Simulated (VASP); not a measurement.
Input of a VASP 6.6.1 run:

The input INCAR:

```
  PREC = Accurate
  ENCUT = 1330
  EDIFF = 1E-6
  ISMEAR = 0
  SIGMA = 0.02
  LREAL = False
  LASPH = True
  NELM = 120
  ALGO = Normal
  ISIF = 2
  LWAVE = False
  LCHARG = True
  GGA = PE
  LELF = True
  LVHAR = True
  NBANDS = 51
  GGA_COMPAT = False
```

The input KPOINTS:

```
regular mesh
0
Gamma
  4 4 4
```

Contents of POSCAR:

```
YC3N3
1.0
    0.0000000000      6.0519303141      6.0519303141
    6.0519303141      0.0000000000      6.0519303141
    6.0519303141      6.0519303141      0.0000000000
Y C N
2 6 6
Direct
    0.0000000000      0.0000000000      0.0000000000
    0.5000000000      0.5000000000      0.5000000000
    0.7923643016      0.2076356984      0.2076356984
    0.2076356984      0.7923643016      0.2076356984
    0.2076356984      0.2076356984      0.7923643016
    0.2076356984      0.7923643016      0.7923643016
    0.7923643016      0.2076356984      0.7923643016
    0.7923643016      0.7923643016      0.2076356984
    0.6958590248      0.3041409752      0.3041409752
    0.3041409752      0.6958590248      0.3041409752
    0.3041409752      0.3041409752      0.6958590248
    0.3041409752      0.6958590248      0.6958590248
    0.6958590248      0.3041409752      0.6958590248
    0.6958590248      0.6958590248      0.3041409752
```

Potentials or basis: VASP PAW PBE potentials, release 64 (Y_sv, C_h, N_h).

Command:

```bash
$ cat potpaw_PBE.64/Y_sv/POTCAR potpaw_PBE.64/C_h/POTCAR potpaw_PBE.64/N_h/POTCAR > POTCAR
$ mpirun -np 1 vasp_std > vasp.out
```

Question: What does it give for the pressure?

Answer: 0.0 GPa.

Question: Estimate the largest force.

Answer: 0.024 eV/Å.

Question: Estimate the band gap on the k mesh.

Answer: 4.25 eV (least direct gap 4.26 eV).

Forces on the atoms (eV/Å):
```
Y    0.000  0.000  0.000
Y    0.000  0.000  0.000
C   -0.018  0.000  0.000
C    0.000 -0.018  0.000
C    0.000  0.000 -0.018
C    0.018  0.000  0.000
C    0.000  0.018  0.000
C    0.000  0.000  0.018
N    0.024  0.000  0.000
N    0.000  0.024  0.000
N    0.000  0.000  0.024
N   -0.024  0.000  0.000
N    0.000 -0.024  0.000
N    0.000  0.000 -0.024
```

A k mesh can miss the band edges.

Timing: the PBE single point behind this (14 atoms in its input) needed 29 min of wall time on one MPI rank of Intel Xeon Platinum 8488C (Sapphire Rapids). The host was shared, so the time is rough.
